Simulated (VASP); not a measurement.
# ZnSnO2 (P4/mmm) in VASP: notebook, part 3 of 3

VASP 6.6.1. The steps go on from the part before.

## 4. Relaxation of cell and atoms, PBE

File INCAR:

```
SYSTEM = ZnSnO2
PREC = Accurate
ENCUT = 600
EDIFF = 1E-7
ISMEAR = 0
SIGMA = 0.1
LREAL = .FALSE.
LASPH = .TRUE.
NELM = 100
ALGO = Normal
ISIF = 3
LWAVE = .FALSE.
LCHARG = .FALSE.
GGA = PE
IBRION = 2
NSW = 90
EDIFFG = -0.04
```

File KPOINTS:

```
regular mesh
0
G
  4 4 6
  0 0 0
```

File POSCAR:

```
ZnSnO2
1.0
    4.3192733300      0.0000000000      0.0000000000
    0.0000000000      4.3192733300      0.0000000000
    0.0000000000      0.0000000000      2.6717211400
Zn Sn O
1 1 2
Direct
    0.0000000000      0.0000000000      0.0000000000
    0.5000000000      0.5000000000      0.5000000000
    0.5000000000      0.0000000000      0.0000000000
    0.0000000000      0.5000000000      0.0000000000
```

Potentials or basis: VASP PAW PBE potentials, release 64 (Zn, Sn_d, O).

Launch:

```sh
$ cat potpaw_PBE.64/Zn/POTCAR potpaw_PBE.64/Sn_d/POTCAR potpaw_PBE.64/O/POTCAR > POTCAR
$ mpirun -np 1 vasp_std > vasp.out
```

OUTCAR:

```text
SYSTEM = ZnSnO2
   PREC = Accurate
   ENCUT = 600
   EDIFF = 1E-7
   ISMEAR = 0
   LREAL = .FALSE.
   LASPH = .TRUE.
   NELM = 100
   ISIF = 3
   GGA = PE
   IBRION = 2
   NSW = 90
   EDIFFG = -0.04

 ion  position               nearest neighbor table
   1  0.000  0.000  0.000-   3 2.16   4 2.16   4 2.16   3 2.16   2 3.33   2 3.33   2 3.33   2 3.33
                             2 3.33   2 3.33   2 3.33   2 3.33
   2  0.500  0.500  0.500-   3 2.54   4 2.54   3 2.54   4 2.54   3 2.54   3 2.54   4 2.54   4 2.54
                             1 3.33   1 3.33   1 3.33   1 3.33   1 3.33   1 3.33   1 3.33   1 3.33
   3  0.500  0.000  0.000-   1 2.16   1 2.16   2 2.54   2 2.54   2 2.54   2 2.54
   4  0.000  0.500  0.000-   1 2.16   1 2.16   2 2.54   2 2.54   2 2.54   2 2.54

  LATTYP: Found a simple tetragonal cell.
 ALAT       =     4.3192733300
 C/A-ratio  =     0.6185580156
[... 193 lines left out ...]
  -------------------------------------------------------------------------------------
  Total       -2.1452940     -2.1452940     12.4757196      0.0000000      0.0000000      0.0000000
  in kB      -68.9580369    -68.9580369    401.0178337      0.0000000      0.0000000      0.0000000
  external PRESSURE =      87.7005866 kB  Pullay stress =       0.0000000 kB
[... 253 lines left out ...]
--------------------------------------- Ionic step        8  -------------------------------------------

 number of electron      38.0000001 magnetization

 Free energy of the ion-electron system (eV)
  ---------------------------------------------------
  ext. energy  EPLUGINS =         0.00000000
  ---------------------------------------------------
  free energy    TOTEN  =       -18.35391793 eV

  energy without entropy =      -18.35206068  energy(sigma->0) =      -18.35298931

 E-fermi :   5.9996     XC(G=0): -10.9541

 val. band max:        5.7431899396   @ k =   0.0000   0.0000   0.0000
 cond. band min:       6.0055206683   @ k =   0.0000   0.0000   0.5000
 fundamental gap:      0.2623307287
 Fermi energy:         5.9996276080

 k-point     1 :       0.0000    0.0000    0.0000
  band No.  band energies     occupation
      1     -15.7548      2.00000
      2     -15.7462      2.00000
      3     -15.6993      2.00000
      4     -15.6296      2.00000
      5     -15.6296      2.00000
      6     -13.1741      2.00000
[... 644 lines left out ...]
  FREE ENERGIE OF THE ION-ELECTRON SYSTEM (eV)
  ---------------------------------------------------
  free  energy   TOTEN  =       -18.3539179343 eV

  energy  without entropy=      -18.3520606817  energy(sigma->0) =      -18.35298931

 reached required accuracy - stopping structural energy minimisation
```

OSZICAR:

```text
N       E                     dE             d eps       ncg     rms          rms(c)
DAV:   1     0.371849136733E+03    0.37185E+03   -0.22236E+04  1119   0.293E+03
DAV:   2     0.264640009064E+02   -0.34539E+03   -0.33668E+03  1189   0.578E+02
DAV:   3    -0.195013743424E+02   -0.45965E+02   -0.45367E+02  1308   0.188E+02
[... 96 lines left out ...]
DAV:   6    -0.183539161287E+02    0.42050E-04   -0.14223E-04  1600   0.183E-01    0.932E-03
DAV:   7    -0.183539180208E+02   -0.18921E-05   -0.23151E-05  1269   0.645E-02    0.651E-03
DAV:   8    -0.183539181254E+02   -0.10453E-06   -0.24242E-06  1436   0.352E-02    0.657E-04
DAV:   9    -0.183539179423E+02    0.18305E-06   -0.52150E-07  1107   0.849E-03    0.605E-04
DAV:  10    -0.183539179343E+02    0.80081E-08   -0.33771E-08   552   0.193E-03
   8 F= -.18353918E+02 E0= -.18352989E+02  d E =-.116853E-01
```

CONTCAR:

```text
ZnSnO2
   1.00000000000000
     4.0797091318371512    0.0000000000000000    0.0000000000000000
    -0.0000000000000000    4.0797091318371512   -0.0000000000000000
     0.0000000000000000   -0.0000000000000000    3.3847091353654655
  Zn              Sn              O
     1     1     2
Direct
     0.0000000000000000    0.0000000000000000    0.0000000000000000
     0.5000000000000000    0.5000000000000000    0.5000000000000000
     0.5000000000000000    0.0000000000000000    0.0000000000000000
     0.0000000000000000    0.5000000000000000    0.0000000000000000

  0.00000000E+00  0.00000000E+00  0.00000000E+00
  0.00000000E+00  0.00000000E+00  0.00000000E+00
  0.00000000E+00  0.00000000E+00  0.00000000E+00
  0.00000000E+00  0.00000000E+00  0.00000000E+00
```

Run time: 5.1 min. Hardware: 1 thread of Intel Xeon 8259CL, shared host; peak memory 0.21 GiB.

What came out:

| Item | Value |
| --- | --- |
| Free energy | -18.3539 eV |
| Relaxed volume | 14.08 Å³/atom |
| Relaxed cell | a = 4.080 Å, b = 4.080 Å, c = 3.385 Å, α = 90.00°, β = 90.00°, γ = 90.00° |
| Space group after relaxing (to 0.1 Å) | P4/mmm (No. 123) |
| Energy gained by relaxing | 356.1 meV/atom |
| Ionic steps | 8 |
| Pressure after relaxing | 0.0 GPa |
| Band gap on the k mesh | zero (bands 19 and 20 overlap by 0.33 eV) |

Stress tensor (GPa, compression positive):
```
 0.01  0.00  0.00
 0.00  0.01  0.00
 0.00  0.00 -0.16
```

The path:
| step | energy change (eV) | largest force (eV/Å) | pressure (GPa) | volume (Å³) |
| --- | --- | --- | --- | --- |
| 1 | 0.0000 | 0.0000 | 8.77 | 49.84 |
| 2 | -1.1805 | 0.0000 | 0.50 | 54.41 |
| 3 | -1.3818 | 0.0000 | -1.59 | 56.44 |
| 4 | -1.2317 | 0.0000 | -5.01 | 59.99 |
| 5 | -1.4123 | 0.0000 | -2.51 | 57.40 |
| 6 | -1.4127 | 0.0000 | -2.63 | 57.53 |
| 7 | -1.4179 | 0.0000 | 1.94 | 55.46 |
| 8 | -1.4244 | 0.0000 | -0.05 | 56.34 |

Final structure:
```yaml
crystal:
  lattice:
    - [4.07971, 0.00000, 0.00000]
    - [0.00000, 4.07971, 0.00000]
    - [0.00000, 0.00000, 3.38471]
  atoms:
    - { symbol: Zn, position: [0.00000, 0.00000, 0.00000] }
    - { symbol: Sn, position: [0.50000, 0.50000, 0.50000] }
    - { symbol: O, position: [0.50000, 0.00000, 0.00000] }
    - { symbol: O, position: [0.00000, 0.50000, 0.00000] }
```

Levels at points of the mesh, in eV from the Fermi level:
```tsv
k point	band 16	band 17	band 18	band 19	band 20	band 21	band 22	band 23
(0.00, 0.00, 0.00)	-3.98	-3.03	-3.03	-2.59	-0.26	4.66	4.66	7.37
(0.50, 0.00, 0.00)	-3.85	-3.04	-2.93	-1.06	0.74	4.67	5.00	6.44
(0.50, 0.50, 0.00)	-2.64	-2.04	-1.08	0.07	0.57	0.57	3.53	5.30
(0.00, 0.00, 0.50)	-3.52	-2.63	-2.63	0.01	0.19	2.37	2.37	2.50
(0.50, 0.00, 0.50)	-4.63	-3.92	-3.03	-1.16	1.34	3.06	3.09	5.19
(0.50, 0.50, 0.50)	-4.56	-4.56	-2.04	-1.03	0.09	4.43	4.43	4.73
```

Caveat: the k points lie up to 0.39 Å⁻¹ apart in the final cell; semilocal functionals underestimate gaps, and a narrow one can read as zero; a cell axis changed by over 15 % at a fixed basis, so the end point is rough; spin-orbit coupling is left out, which moves the levels of the heavy elements.

## 5. Single point, PBE

This run uses another cell than the first one, of 14.25 Å³/atom.

File INCAR:

```
ALGO = Normal
EDIFF = 1E-7
ENCUT = 520
GGA = PE
ISIF = 2
ISMEAR = 0
LASPH = T
LCHARG = F
LREAL = F
LWAVE = F
NBANDS = 27
NELM = 80
PREC = Accurate
SIGMA = 0.1
```

File KPOINTS:

```
k-points
0
Gamma
  12 12 14
```

File POSCAR:

```
ZnSnO2
1.0
    4.0591758217      0.0000000000      0.0000000000
    0.0000000000      4.0591758217      0.0000000000
    0.0000000000      0.0000000000      3.4589884551
Zn Sn O
1 1 2
Direct
    0.0000000000      0.0000000000      0.0000000000
    0.5000000000      0.5000000000      0.5000000000
    0.5000000000      0.0000000000      0.0000000000
    0.0000000000      0.5000000000      0.0000000000
```

Launch:

```sh
$ cat potpaw_PBE.64/Zn/POTCAR potpaw_PBE.64/Sn_d/POTCAR potpaw_PBE.64/O/POTCAR > POTCAR
$ mpirun -np 1 vasp_std > vasp.out
```

Wall time 7.7 min (1 thread of Intel Xeon 8259CL, shared host); peak memory 0.43 GiB.

Results (log left out):

```yaml
Free_energy: -18.4023 eV
Pressure: 0.4 GPa
Band_gap_on_the_k_mesh: 0.01 eV (least direct gap 0.43 eV)
```

Stress tensor (GPa, compression positive):
```
0.55 0.00 0.00
0.00 0.55 0.00
0.00 0.00 0.01
```

Levels at points of the mesh, in eV from the valence-band top:
```tsv
k point	band 17	band 18	band 19	band 20	band 21	band 22
(0.00, 0.00, 0.00)	-2.86	-2.86	-2.55	0.01	4.59	4.59
(0.50, 0.00, 0.00)	-3.04	-2.91	-1.07	0.68	4.85	4.98
(0.50, 0.50, 0.00)	-1.86	-0.90	0.00	0.53	0.53	3.64
(0.00, 0.00, 0.50)	-2.48	-2.48	-0.03	0.40	2.40	2.40
(0.50, 0.00, 0.50)	-3.82	-2.88	-1.12	1.40	3.11	3.31
(0.50, 0.50, 0.50)	-4.43	-1.86	-0.86	0.21	4.26	4.26
```

Caveat: semilocal functionals underestimate gaps, and a narrow one can read as zero; spin-orbit coupling is left out, which moves the levels of the heavy elements. A k mesh can miss the band edges.

## 6. The runs side by side

| task | cell | k mesh | cutoff (eV) | gap on the mesh (eV) | pressure (GPa) |
| --- | --- | --- | --- | --- | --- |
| single point | a = 4.319, b = 4.319, c = 2.672 Å, 4 atoms | 4 × 4 × 6 | 520 | none | 8.9 |
| single point | a = 4.064, b = 4.064, c = 3.444 Å, 4 atoms | 4 × 4 × 6 | 520 | none | 0.3 |
| relaxation of cell and atoms | relaxed from a = 4.319, b = 4.319, c = 2.672 Å, 4 atoms | 4 × 4 × 6 | 600 | none | 0.0 |
| single point | a = 4.059, b = 4.059, c = 3.459 Å, 4 atoms | 12 × 12 × 14 | 520 | 0.01 | 0.4 |

Alike in all rows: level PBE; potentials or basis VASP PAW PBE potentials, release 64 (Zn, Sn_d, O); no spin polarisation; smearing gaussian 0.1 eV.

Caveats: some runs use coarse meshes; spin-orbit coupling is left out, which moves the levels of the heavy elements; semilocal functionals underestimate gaps, and a narrow one can read as zero (at least some runs); a cell axis changed by over 15 % at a fixed basis, so the end point is rough (at least some runs).

Total energies depend on the potentials used, so only differences within one code and one set of settings carry meaning.

The gap in the log of VASP goes by the Fermi energy; the results here count the filled bands.